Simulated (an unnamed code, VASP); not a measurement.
## Two plane-wave programs on ZnS

File POSCAR:

```
ZnS
1.0
    3.8109987816      0.0000000000      0.0000000000
   -1.9054993908      3.3004217586      0.0000000000
    0.0000000000      0.0000000000      6.2340000000
Zn S
2 2
Direct
    0.3333333333      0.6666666667      0.0000000000
    0.6666666667      0.3333333333      0.5000000000
    0.2485248358      0.5757691930      0.3850000000
    0.6666666667      0.3333333333      0.8850000000
```

Contents of INCAR.step1:

```
SYSTEM = ZnS
  ALGO = Normal
  EDIFF = 1E-4
  ENCUT = 520
  GGA = PE
  ISMEAR = 0
  LASPH = .TRUE.
  LCHARG = .FALSE.
  LREAL = .FALSE.
  LWAVE = .TRUE.
  NBANDS = 26
  NELM = 60
  PREC = Accurate
  SIGMA = 0.05
```

File INCAR.step2:

```
SYSTEM = ZnS
  ALGO = Normal
  EDIFF = 1E-6
  ENCUT = 520
  ISIF = 2
  ISMEAR = 0
  ISTART = 1
  LASPH = .TRUE.
  LCHARG = .FALSE.
  LMIXTAU = .TRUE.
  LREAL = .FALSE.
  LWAVE = .FALSE.
  METAGGA = R2SCAN
  NBANDS = 26
  NELM = 60
  PREC = Accurate
  SIGMA = 0.05
```

Contents of KPOINTS:

```
k-points
0
G
  6 6 4
  0 0 0
```

Input for the unnamed code:

```yaml
crystal:
  lattice:
    - [3.8109987816, 0.0, 0.0]
    - [-1.9054993908, 3.3004217586, 0.0]
    - [0.0, 0.0, 6.234]
  atoms:
    - { symbol: Zn, position: [0.3333333333, 0.6666666667, 0.0] }
    - { symbol: Zn, position: [0.6666666667, 0.3333333333, 0.5] }
    - { symbol: S, position: [0.2485248358, 0.575769193, 0.385] }
    - { symbol: S, position: [0.6666666667, 0.3333333333, 0.885] }
basis:
  ecutwfc: 500
kpoints:
  mp_grid: { grid: [6, 6, 4] }
hamiltonian:
  xc: r2scan
scf:
  occupations: { method: gaussian, width: 0.05 }
output:
  forces: true
  stress: true
  eigenvalues: true
```

Alike in both runs: task single point; functional r2SCAN; k mesh 6 × 6 × 4; occupations gaussian, width 0.05 eV; no spin polarisation.

|  | VASP | unnamed code |
| --- | --- | --- |
| version | VASP 6.6.1 | unnamed code |
| potentials or method | VASP PAW PBE potentials, release 64 (Zn, S) | scalar-relativistic, plane waves, PAW |
| plane-wave cutoff (eV) | 520 | 500 |
| valence electrons in the cell | 36 | 36 |

VASP gave:

```
gap on the k mesh at the Fermi level (eV)                     : 2.74
least direct gap on the mesh (eV)                             : 2.74
pressure (GPa)                                                : 2.5
traceless stress, the component that is largest in VASP (GPa) : 5.71
rms of the force components (eV/Å)                            : 1.252
```

Q: Which values does the unnamed code return?

A: gap on the k mesh at the Fermi level (eV): 2.73; least direct gap on the mesh (eV): 2.73; pressure (GPa): 2.4; traceless stress, the component that is largest in VASP (GPa): 5.63; rms of the force components (eV/Å): 1.238.

VASP's potentials were made for PBE, not for r2SCAN. Atom by atom the forces differ by 0.015 eV/Å (rms over components). With one functional, cell and mesh, what is left measures potentials, basis and numerics.

Run times:

|  | unnamed code | VASP |
| --- | --- | --- |
| wall time | 30 s | not given |
| run on | 1 thread | 1 core |
| processor | Arm Neoverse V2 | Intel Xeon Platinum 8488C (Sapphire Rapids) |
| launch command | `dft run input.yaml --threads 1 --pin off --max-ram 2560MiB --backend cpu --events-out ev --progress --plain --runs-dir out` | `mpirun -np 1 vasp_std > vasp.out` |

Each run was timed once on a shared host, so it is rough. A run may also have computed things that aren't shown. The unnamed code was a development build.
